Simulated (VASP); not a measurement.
Set up this calculation in VASP 6.6.1, as the native input.

```yaml
Task: single point
Functional: HSE06
Potentials_or_basis: VASP PAW PBE potentials, release 64 (Pt, Se)
Cutoff: 400 eV
k_mesh: 6 × 6 × 2
Occupations: gaussian, width 0.05 eV
Spin: no spin polarisation
Dipole_correction: no
Grid_for_exact_exchange_PRECFOCK: Normal
Further_INCAR_settings: ALGO = Normal; EDIFF = 1e-06; NBANDS = 18
Share_of_exact_exchange: 0.25
Screening_parameter: 0.2079 1/Å
```

Crystal: PtSe2.

```xyz
3
Lattice="3.7287 0.0000 0.0000 -1.8643 3.2291 0.0000 0.0000 0.0000 5.2772" Properties=species:S:1:pos:R:3 pbc="T T T"
Pt    0.0000    0.0000    0.0000
Se    0.0000    2.1527    1.2993
Se    1.8643    1.0764    3.9778
```

One way to write it, as run:

POSCAR

```
PtSe2
1.0
    3.7286503637      0.0000000000      0.0000000000
   -1.8643251819      3.2291059368      0.0000000000
    0.0000000000      0.0000000000      5.2771566385
Pt Se
1 2
Direct
    0.0000000000      0.0000000000      0.0000000000
    0.3333333333      0.6666666667      0.2462188963
    0.6666666667      0.3333333333      0.7537811037
```

INCAR.step1

```
SYSTEM = PtSe2
  PREC = Accurate
  ENCUT = 400
  EDIFF = 1E-5
  ISMEAR = 0
  SIGMA = 0.05
  LREAL = .FALSE.
  LASPH = .TRUE.
  NELM = 120
  ALGO = Normal
  ISIF = 2
  LWAVE = .TRUE.
  LCHARG = .FALSE.
  GGA = PE
  NBANDS = 18
  GGA_COMPAT = .FALSE.
```

INCAR.step2

```
SYSTEM = PtSe2
  PREC = Accurate
  ENCUT = 400
  EDIFF = 1E-6
  ISMEAR = 0
  SIGMA = 0.05
  LREAL = .FALSE.
  LASPH = .TRUE.
  NELM = 120
  ALGO = Normal
  ISIF = 2
  LWAVE = .FALSE.
  LCHARG = .FALSE.
  GGA = PE
  LHFCALC = .TRUE.
  HFSCREEN = 0.2079
  PRECFOCK = Normal
  ISTART = 1
  NBANDS = 18
  GGA_COMPAT = .FALSE.
```

KPOINTS

```
regular mesh
0
G
  6 6 2
  0 0 0
```

Potentials or basis: VASP PAW PBE potentials, release 64 (Pt, Se).

Launch:

```bash
$ cat potpaw_PBE.64/Pt/POTCAR potpaw_PBE.64/Se/POTCAR > POTCAR
$ cp INCAR.step1 INCAR
$ mpirun -np 1 vasp_std > vasp.out
$ cp INCAR.step2 INCAR
$ mpirun -np 1 vasp_std > vasp.out
```

It gave:

| Item | Value |
| --- | --- |
| Pressure | -0.7 GPa |
| Largest force | 0.301 eV/Å |
| Band gap on the k mesh | 0.19 eV (least direct gap 1.69 eV) |

Caveat: the k points lie up to 0.60 Å⁻¹ apart; the PAW data sets were made with another functional, which shifts forces and pressure a little; spin-orbit coupling is left out, which moves the levels of the heavy elements.

Run time: 21 min on 1 thread of Oxide Virtual Turin-like Processor (shared host), peak memory 0.23 GiB.
